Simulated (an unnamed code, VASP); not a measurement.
Two plane-wave programs on Sr2V

The input INCAR:

```
SYSTEM = Sr2V
ALGO = Normal
EDIFF = 1E-7
EDIFFG = -0.04
ENCUT = 600
GGA = PE
IBRION = 2
ISIF = 3
ISMEAR = 0
ISPIN = 2
LASPH = .True.
LCHARG = .False.
LMAXMIX = 4
LORBIT = 11
LREAL = .False.
LWAVE = .False.
MAGMOM = 0 0 2
NELM = 150
NSW = 90
PREC = Accurate
SIGMA = 0.1
```

KPOINTS

```
k-points
0
Gamma
  6 6 4
  0 0 0
```

File POSCAR:

```
Sr2V
1.0
    3.7564705900      0.0000000000      0.0000000000
   -1.8782352900      3.2531989600      0.0000000000
    0.0000000000      0.0000000000      6.7578613600
Sr V
2 1
Direct
    0.3333333300      0.6666666700      0.2786120000
    0.6666666700      0.3333333300      0.7213880000
    0.0000000000      0.0000000000      0.5000000000
```

Input for the unnamed code:

```yaml
crystal:
  lattice:
    - [3.75647059, 0.0, 0.0]
    - [-1.87823529, 3.25319896, 0.0]
    - [0.0, 0.0, 6.75786136]
  atoms:
    - { symbol: Sr, position: [0.33333333, 0.66666667, 0.278612] }
    - { symbol: Sr, position: [0.66666667, 0.33333333, 0.721388] }
    - { symbol: V, position: [0.0, 0.0, 0.5], spin: 2.0 }
basis:
  ecutwfc: 420
kpoints:
  mp_grid: { grid: [6, 6, 4] }
hamiltonian:
  xc: pbe
scf:
  occupations: { method: gaussian, width: 0.1 }
  lower_state_search: "off"
output:
  forces: true
  stress: true
  eigenvalues: true
  populations: true
magnetization:
  spin_polarized: true
relax:
  adjacent_minimum: "off"
  f_tol: 0.04
  max_steps: 70
  cell: { stress_tol: 0.4 }
```

Alike in both runs: task relaxation of cell and atoms; functional PBE; k mesh 6 × 6 × 4; occupations gaussian, width 0.1 eV; collinear spin.

|  | VASP | unnamed code |
| --- | --- | --- |
| version | VASP 6.6.1 | unnamed code |
| potentials or method | VASP PAW PBE potentials, release 64 (Sr_sv, V_sv), cutoff 600 eV | scalar-relativistic, plane waves, PAW |
| valence electrons in the cell | 33 | 33 |

```tsv
	VASP	unnamed code	unnamed code less VASP
gap on the k mesh at the Fermi level, each at its own relaxed structure (eV)	none	none	-
net moment per atom (μB)	1.30	1.29	-0.010
size of the moment on the site where the two differ most (μB)	2.88	3.18	+0.301
relaxed volume (Å³/atom)	39.35	39.69	+0.336
relaxed length of the cell vector where the two differ most in proportion (Å)	3.972	4.001	+0.0284
```

Site moments also hang on the region over which each program counts them. A gap of «none» marks a metal or a gap that the smearing closes.

Noted on VASP's run: the volume moved by over 15 %.

How long it took:

- unnamed code: 60 s of wall time on 1 thread of an Arm Neoverse V2, started by `dft run input.yaml --threads 1 --pin off --max-ram 2560MiB --backend cpu --events-out ev --progress --plain --runs-dir out`.

Each time is that of a single run on a shared host, so it is rough. The unnamed code's time covers its whole relaxation, of 10 steps. The unnamed code was a development build. These times show the scale of the cost.
